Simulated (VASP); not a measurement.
Set up this calculation in VASP 6.6.1, as the native input.

| Property | Result |
| --- | --- |
| Task | electric field gradients |
| Functional | PBEsol |
| Potentials or basis | VASP PAW PBE potentials, release 64 (Li_sv, O) |
| Cutoff | 650 eV |
| k mesh | 9 × 9 × 9 |
| Occupations | fermi-dirac, width 0.03 eV |
| Spin | no spin polarisation |
| Dipole correction | no |
| Further INCAR settings | ALGO = Normal; EDIFF = 1e-08; NBANDS = 13 |

The structure of Li2O lies in POSCAR:

```
Li2O
1.0
    0.0461900000      2.3325950000      2.3325950000
    2.3325950000      0.0461900000      2.3325950000
    2.3325950000      2.3325950000      0.0461900000
Li O
2 1
Direct
    0.2500000000      0.2500000000      0.2500000000
    0.7500000000      0.7500000000      0.7500000000
    0.0000000000      0.0000000000      0.0000000000
```

This cell differs from its parent crystal: equal xy, yz and zx shear strains of +2 %.

One way to write it, as run:

INCAR

```
SYSTEM = Li2O
PREC = Accurate ; ENCUT = 650
EDIFF = 1E-8 ; ISMEAR = -1
SIGMA = 0.03 ; LREAL = .False.
LASPH = .True. ; NELM = 120
ALGO = Normal ; ISIF = 2
LWAVE = .False. ; LCHARG = .False.
GGA = PS ; LEFG = .True.
NBANDS = 13 ; GGA_COMPAT = .False.
```

KPOINTS

```
regular mesh
0
Gamma
  9 9 9
  0 0 0
```

Potentials or basis: VASP PAW PBE potentials, release 64 (Li_sv, O).

Command:

```sh
$ cat potpaw_PBE.64/Li_sv/POTCAR potpaw_PBE.64/O/POTCAR > POTCAR
$ mpirun -np 1 vasp_std > vasp.out
```

It gave:

```yaml
Pressure: -2.1 GPa
Band_gap_on_the_k_mesh: 4.90 eV (least direct gap 5.12 eV)
Largest_electric_field_gradient_by_atom: Li +0.2; O +6.5 V/Å²
```

Caveat: the cell differs from its parent crystal (equal xy, yz and zx shear strains of +2 %); without QUAD_EFG the Cq values of the log hold for a quadrupole moment of 1 mb, not for the nuclei; the PAW data sets were made with another functional, which shifts forces and pressure a little.

It took 39 s on 1 thread of Intel(R) Xeon(R) Platinum 8259CL CPU @ 2.50GHz (Skylake/Cascade Lake) (shared host), peak memory 0.17 GiB.
